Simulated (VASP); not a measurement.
Wanted: the native input for a VASP 6.6.1 run.

- Task: single point
- Functional: LDA
- Potentials or basis: VASP PAW LDA potentials, release 64 (Cs_sv, Pb_d, Cl)
- Cutoff: 500 eV
- k mesh: 4 × 4 × 4
- Occupations: gaussian, width 0.1 eV
- Spin: no spin polarisation
- Dipole correction: no
- Further INCAR settings: ALGO = Normal; EDIFF = 1e-06; NBANDS = 30

The structure of CsPbCl3 lies in POSCAR:

```
CsPbCl3
1.0
    5.6050000000      0.0000000000      0.0000000000
    0.0000000000      5.6050000000      0.0000000000
    0.0000000000      0.0000000000      5.6050000000
Cs Pb Cl
1 1 3
Direct
    0.0000000000      0.0000000000      0.0000000000
    0.5000000000      0.5000000000      0.5000000000
    0.0000000000      0.5000000000      0.5000000000
    0.5000000000      0.0000000000      0.5000000000
    0.5000000000      0.5000000000      0.0000000000
```

These files were run (other wordings do the same):

INCAR

```
ALGO = Normal
EDIFF = 1E-6
ENCUT = 500
GGA = CA
GGA_COMPAT = F
ISIF = 2
ISMEAR = 0
LASPH = T
LCHARG = F
LREAL = F
LWAVE = F
NBANDS = 30
NELM = 120
PREC = Accurate
SIGMA = 0.1
```

KPOINTS

```
k-points
0
Gamma
  4 4 4
```

Potentials or basis: VASP PAW LDA potentials, release 64 (Cs_sv, Pb_d, Cl).

The run is started by

```bash
$ cat potpaw_LDA.64/Cs_sv/POTCAR potpaw_LDA.64/Pb_d/POTCAR potpaw_LDA.64/Cl/POTCAR > POTCAR
$ mpirun -np 1 vasp_std > vasp.out
```

It gave:

The pressure is -1.1 GPa and the band gap on the k mesh is 1.71 eV.

Caveat: spin-orbit coupling is left out, which moves the levels of the heavy elements.

It took 48 s on 1 thread of Intel Xeon 8481C, on a shared host, peak memory 0.24 GiB.
